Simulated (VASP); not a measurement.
Here is a VASP 6.6.1 calculation.

INCAR

```
SYSTEM = SrO2
PREC     = Accurate       ! precision mode
ENCUT    = 520            ! plane-wave cutoff, eV
EDIFF    = 1E-6           ! SCF threshold, eV
ISMEAR   = 0              ! smearing method
SIGMA    = 0.1            ! smearing width, eV
LREAL    = .FALSE.        ! projectors in reciprocal space
LASPH    = .TRUE.         ! aspherical terms in the spheres
NELM     = 150            ! most SCF steps
ALGO     = Normal         ! electronic algorithm
ISIF     = 2              ! what is computed and relaxed
LWAVE    = .FALSE.        ! write WAVECAR
LCHARG   = .TRUE.         ! write CHGCAR
ISPIN    = 2              ! spin polarisation
MAGMOM   = 0 1.05 1.05    ! initial moments
LORBIT   = 11             ! projections on sites
GGA      = PE             ! functional
LELF     = .TRUE.         ! ELF
LVHAR    = .TRUE.       
NBANDS   = 22             ! bands
```

The input KPOINTS:

```
regular mesh
0
G
  12 12 14
  0 0 0
```

File POSCAR:

```
SrO2
1.0
    3.8373619285      0.0000000000      0.0000000000
   -1.9186809642      3.3232529136      0.0000000000
    0.0000000000      0.0000000000      3.3962495993
Sr O
1 2
Direct
    0.0000000000      0.0000000000      0.5000000000
    0.3333333333      0.6666666667      0.9197096081
    0.6666666667      0.3333333333      0.0802903919
```

Potentials or basis: VASP PAW PBE potentials, release 64 (Sr_sv, O).

Command:

```bash
$ cat potpaw_PBE.64/Sr_sv/POTCAR potpaw_PBE.64/O/POTCAR > POTCAR
$ mpirun -np 1 vasp_std > vasp.out
```

Question: What does it give for the site moments?

Answer: Sr +0.00; O +0.85 μB.

Question: Estimate the band gap on the k mesh.

Answer: Zero (filled and empty bands overlap).

Forces on the atoms (eV/Å):
```
Sr   0.000  0.000  0.000
O    0.000  0.000  0.020
O    0.000  0.000 -0.020
```

Caveat: semilocal functionals underestimate gaps, so a narrow gap can read as zero.

Time and hardware: the PBE single point behind this (3 atoms in its input) took 3.5 min of wall time on one MPI rank of AMD EPYC 9R45 (Zen 5). The host was shared with other jobs.
